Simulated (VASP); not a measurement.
# Mo (Im-3m) in VASP: relaxation of cell and atoms with PBE

Aim: the relaxation of cell and atoms of Mo with PBE.

All numbers are computed with VASP 6.6.1; they aren't measurements. Logs are shortened: lines on timing, memory, paths and dates and some standing lists are left out, and cuts for length are marked.

## Step 1: The cell of the first run

It takes space group Im-3m (No. 229, cubic). The conventional cell has a = 3.163 Å, b = 3.163 Å, c = 3.163 Å, α = 90.00°, β = 90.00°, γ = 90.00°. Within 3.6 Å of Mo (site symmetry m-3m) lie 14 Mo at 2.74 to 3.16 Å.

## Step 2: Relaxation of cell and atoms, PBE

INCAR

```
PREC = Accurate
ENCUT = 500
EDIFF = 1E-7
ISMEAR = 0
SIGMA = 0.1
LREAL = F
LASPH = T
NELM = 120
ALGO = Normal
ISIF = 3
LWAVE = F
LCHARG = F
GGA = PE
IBRION = 2
NSW = 100
EDIFFG = -0.002
GGA_COMPAT = F
NELMIN = 4
```

KPOINTS

```
Automatic mesh
0
Gamma
  18 18 18
```

POSCAR

```
Mo
1.0
   -1.5816435613      1.5816435613      1.5816435613
    1.5816435613     -1.5816435613      1.5816435613
    1.5816435613      1.5816435613     -1.5816435613
Mo
1
Direct
    0.0000000000      0.0000000000      0.0000000000
```

Potentials or basis: VASP PAW PBE potentials, release 64 (Mo_sv).

On the command line:

```
cat potpaw_PBE.64/Mo_sv/POTCAR > POTCAR
mpirun -np 1 vasp_std > vasp.out
```

OUTCAR:

```text
PREC = Accurate
   ENCUT = 500
   EDIFF = 1E-7
   ISMEAR = 0
   LREAL = F
   LASPH = T
   NELM = 120
   ISIF = 3
   GGA = PE
   IBRION = 2
   NSW = 100
   EDIFFG = -0.002
   NELMIN = 4

 ion  position               nearest neighbor table
   1  0.000  0.000  0.000-

  LATTYP: Found a body centered cubic cell.
 ALAT       =     3.1632871226

  Lattice vectors:

 A1 = (  -1.5816435613,   1.5816435613,   1.5816435613)
 A2 = (   1.5816435613,  -1.5816435613,   1.5816435613)
 A3 = (   1.5816435613,   1.5816435613,  -1.5816435613)

Analysis of symmetry for initial positions (statically):
=====================================================================
 Subroutine PRICEL returns:
 Original cell was already a primitive cell.

 Routine SETGRP: Setting up the symmetry group for a
 body centered cubic supercell.

 Subroutine GETGRP returns: Found 48 space group operations
 (whereof 48 operations were pure point group operations)
 out of a pool of 48 trial point group operations.

The static configuration has the point symmetry O_h .

Analysis of symmetry for dynamics (positions and initial velocities):
=====================================================================
 Subroutine PRICEL returns:
 Original cell was already a primitive cell.

 Routine SETGRP: Setting up the symmetry group for a
 body centered cubic supercell.

 Subroutine GETGRP returns: Found 48 space group operations
 (whereof 48 operations were pure point group operations)
 out of a pool of 48 trial point group operations.

The dynamic configuration has the point symmetry O_h .

 Subroutine INISYM returns: Found 48 space group operations
 (whereof 48 operations are pure point group operations),
 and found     1 'primitive' translations

----------------------------------------------------------------------------------------

                                     Primitive cell

  volume of cell :      15.8265

  direct lattice vectors                    reciprocal lattice vectors
    -1.581643561  1.581643561  1.581643561     0.000000000  0.316126852  0.316126852
     1.581643561 -1.581643561  1.581643561     0.316126852  0.000000000  0.316126852
     1.581643561  1.581643561 -1.581643561     0.316126852  0.316126852  0.000000000

  length of vectors
     2.739487008  2.739487008  2.739487008     0.447070882  0.447070882  0.447070882

  position of ions in fractional coordinates (direct lattice)
     0.000000000  0.000000000  0.000000000

  ion indices of the primitive-cell ions
   primitive index   ion index
                 1           1

----------------------------------------------------------------------------------------

 KPOINTS: Automatic mesh

Automatic generation of k-mesh.
 Grid dimensions read from file:
 generate k-points for:   18   18   18

 Generating k-lattice:

  Cartesian coordinates                     Fractional coordinates (reciprocal lattice)
     0.000000000  0.017562603  0.017562603     0.055555556  0.000000000  0.000000000
     0.017562603  0.000000000  0.017562603     0.000000000  0.055555556  0.000000000
     0.017562603  0.017562603  0.000000000     0.000000000  0.000000000  0.055555556

  Length of vectors
     0.024837271  0.024837271  0.024837271

  Shift w.r.t. Gamma in fractional coordinates (k-lattice)
     0.000000000  0.000000000  0.000000000

 Subroutine IBZKPT returns following result:
 ===========================================

 Found    195 irreducible k-points:

 Following reciprocal coordinates:
            Coordinates               Weight
  0.000000  0.000000  0.000000      1.000000
  0.055556  0.000000  0.000000     12.000000
  0.111111  0.000000  0.000000     12.000000
  0.166667  0.000000  0.000000     12.000000
  0.222222  0.000000  0.000000     12.000000
  0.277778  0.000000  0.000000     12.000000
[... 16 lines left out ...]
  0.333333  0.111111  0.000000     48.000000
  0.388889  0.111111 -0.000000     48.000000
 [... further k-points ...]
   k-points           NKPTS =    195   k-points in BZ     NKDIM =    195   number of bands    NBANDS=     11
   number of dos      NEDOS =    301   number of ions     NIONS =      1
   total plane-waves  NPLWV =   8000
   dimension x,y,z NGX =    20 NGY =   20 NGZ =   20
   dimension x,y,z NGXF=    40 NGYF=   40 NGZF=   40
   ions per type =               1
   NGX,Y,Z   is equivalent  to a cutoff of  12.14, 12.14, 12.14 a.u.
   NGXF,Y,Z  is equivalent  to a cutoff of  24.27, 24.27, 24.27 a.u.
 SYSTEM =  unknown system
   PREC   = accura    normal or accurate (medium, high low for compatibility)
   ISTART =      0    job   : 0-new  1-cont  2-samecut
   ICHARG =      2    charge: 1-file 2-atom 10-const
   ISPIN  =      1    spin polarized calculation?
   LNONCOLLINEAR =      F non collinear calculations
   LSORBIT =      F    spin-orbit coupling
   LASPH  =      T    aspherical Exc in radial PAW
   ENCUT  =  500.0 eV  36.75 Ry    6.06 a.u.   4.99  4.99  4.99*2*pi/ulx,y,z
   NELM   =    120;   NELMIN=  4; NELMDL= -5     # of ELM steps
   EDIFF  = 0.1E-06   stopping-criterion for ELM
   LREAL  =      F    real-space projection
   EDIFFG = -.2E-02   stopping-criterion for IOM
   NSW    =    100    number of steps for IOM
   IBRION =      2    ionic relax: 0-MD 1-quasi-New 2-CG
   NFREE  =      1    steps in history (QN), initial steepest desc. (CG)
   ISIF   =      3    stress and relaxation
   ISYM   =      2    0-nonsym 1-usesym 2-fastsym
   POTIM  = 0.5000    time-step for ionic-motion
   TEBEG  =    0.0;   TEEND  =   0.0 temperature during run
   PSTRESS=    0.0 pullay stress
   NELECT =      14.0000    total number of electrons
   NUPDOWN=      -1.0000    fix difference up-down
   EMIN   =  10.00;   EMAX   =-10.00  energy-range for DOS
   EFERMI =   0.00;   METHOD = LEGACY
   ISMEAR =     0;   SIGMA  =   0.10  broadening in eV -4-tet -1-fermi 0-gaus
   EFERMI_NEDOS =   21; number of points for ismear=-14 and -15
   IALGO  =     38    algorithm
   IMIX   =      4    mixing-type and parameters
     AMIX     =   0.40;   BMIX     =  1.00
     AMIX_MAG =   1.60;   BMIX_MAG =  1.00
  volume/ion in A,a.u.               =      15.83       106.80
  Fermi-wavevector in a.u.,A,eV,Ry     =   1.571528  2.969758 33.602328  2.469701
  Thomas-Fermi vector in A             =   2.673099
   LORBIT       =      0    0 simple, 1 ext, 2 COOP (PROOUT), +10 PAW based schemes
   GGA     = PE    functional components
   LHFCALC =     F    Hartree Fock is set to
   AEXX    =    0.0000 exact exchange contribution
   IVDW    =     0    specifies the selected vdW correction
   LEPSILON=     F    determine dielectric tensor
   LRPA    =     F    only Hartree local field effects (RPA)
 conjugate gradient relaxation of ions
 non-spin polarized calculation
 Gauss-broadening in eV      SIGMA  =   0.10
  energy-cutoff  :      500.00
  volume of cell :       15.83
 maximum number of plane-waves:       418
   NGX =  9   NGY =  9   NGZ =  9

--------------------------------------- Ionic step        1  -------------------------------------------

 number of electron      14.0000004 magnetization

 Free energy of the ion-electron system (eV)
  ---------------------------------------------------
  ext. energy  EPLUGINS =         0.00000000
  ---------------------------------------------------
  free energy    TOTEN  =       -10.93500417 eV

  energy without entropy =      -10.93231831  energy(sigma->0) =      -10.93366124

------------------------ aborting loop because EDIFF is reached ----------------------------------------

  FORCE on cell =-STRESS in cart. coord.  units (eV):
  Direction    XX          YY          ZZ          XY          YZ          ZX
  --------------------------------------------------------------------------------------
  -------------------------------------------------------------------------------------
  Total       -0.0173723     -0.0173723     -0.0173723      0.0000000     -0.0000000      0.0000000
  in kB       -1.7586586     -1.7586586     -1.7586586      0.0000000     -0.0000000      0.0000000
  external PRESSURE =      -1.7586586 kB  Pullay stress =       0.0000000 kB
[... 55 lines left out ...]
  energy  without entropy=      -10.9323138704  energy(sigma->0) =      -10.93364115

--------------------------------------- Ionic step        3  -------------------------------------------

 number of electron      14.0000004 magnetization

 Free energy of the ion-electron system (eV)
  ---------------------------------------------------
  ext. energy  EPLUGINS =         0.00000000
  ---------------------------------------------------
  free energy    TOTEN  =       -10.93501045 eV

  energy without entropy =      -10.93233340  energy(sigma->0) =      -10.93367192

 E-fermi :  12.4234     XC(G=0): -13.3247

 val. band max:       12.4016170287   @ k =   0.3889   0.1111  -0.0000
 cond. band min:      12.4277644451   @ k =  -0.3889   0.4444   0.2778
 fundamental gap:      0.0261474164
 Fermi energy:        12.4234103162

 k-point     1 :       0.0000    0.0000    0.0000
  band No.  band energies     occupation
      1     -48.8732      2.00000
      2     -22.1661      2.00000
      3     -22.1661      2.00000
      4     -22.1661      2.00000
      5       5.2093      2.00000
      6      11.0647      2.00000
      7      11.0647      2.00000
      8      11.0647      2.00000
      9      14.0473      0.00000
     10      14.0473      0.00000
     11      27.2204      0.00000
[... 309 lines left out ...]
 k-point    24 :       0.3889    0.1111   -0.0000
  band No.  band energies     occupation
      1     -48.6208      2.00000
      2     -23.4314      2.00000
      3     -22.6343      2.00000
      4     -22.2353      2.00000
      5       7.5590      2.00000
      6       9.2139      2.00000
      7      12.4016      1.24207
      8      13.9469      0.00000
      9      15.0617      0.00000
     10      17.7108      0.00000
     11      23.9630      0.00000

 [... further k-points ...]

------------------------ aborting loop because EDIFF is reached ----------------------------------------

  FORCE on cell =-STRESS in cart. coord.  units (eV):
  Direction    XX          YY          ZZ          XY          YZ          ZX
  --------------------------------------------------------------------------------------
  -------------------------------------------------------------------------------------
  Total        0.0009764      0.0009764      0.0009764     -0.0000000      0.0000000      0.0000000
  in kB        0.0989128      0.0989128      0.0989128     -0.0000000      0.0000000      0.0000000
  external PRESSURE =       0.0989128 kB  Pullay stress =       0.0000000 kB
[... 16 lines left out ...]
  FREE ENERGIE OF THE ION-ELECTRON SYSTEM (eV)
  ---------------------------------------------------
  free  energy   TOTEN  =       -10.9350104509 eV

  energy  without entropy=      -10.9323333988  energy(sigma->0) =      -10.93367192

 reached required accuracy - stopping structural energy minimisation
```

It took 43 s on 1 thread of Intel Xeon 8481C, shared host; peak memory 0.15 GiB.

What came out:

```yaml
Free_energy: -10.9350 eV
Relaxed_volume: 15.82 Å³/atom
Relaxed_cell: a = 2.739 Å, b = 2.739 Å, c = 2.739 Å, α = 109.47°, β = 109.47°, γ = 109.47°
Space_group_after_relaxing_to_0.1_Å: Im-3m (No. 229)
Energy_gained_by_relaxing: 0.0 meV/atom
Ionic_steps: 3
Pressure_after_relaxing: 0.0 GPa
Band_gap_on_the_k_mesh: zero (bands 7 and 8 overlap by 5.26 eV)
```

Final structure:
```
Mo
1.0
    -1.58127    1.58127    1.58127
     1.58127   -1.58127    1.58127
     1.58127    1.58127   -1.58127
Mo
1
Direct
  0.00000 0.00000 0.00000
```

The gap in the log of VASP goes by the Fermi energy; the results here count the filled bands.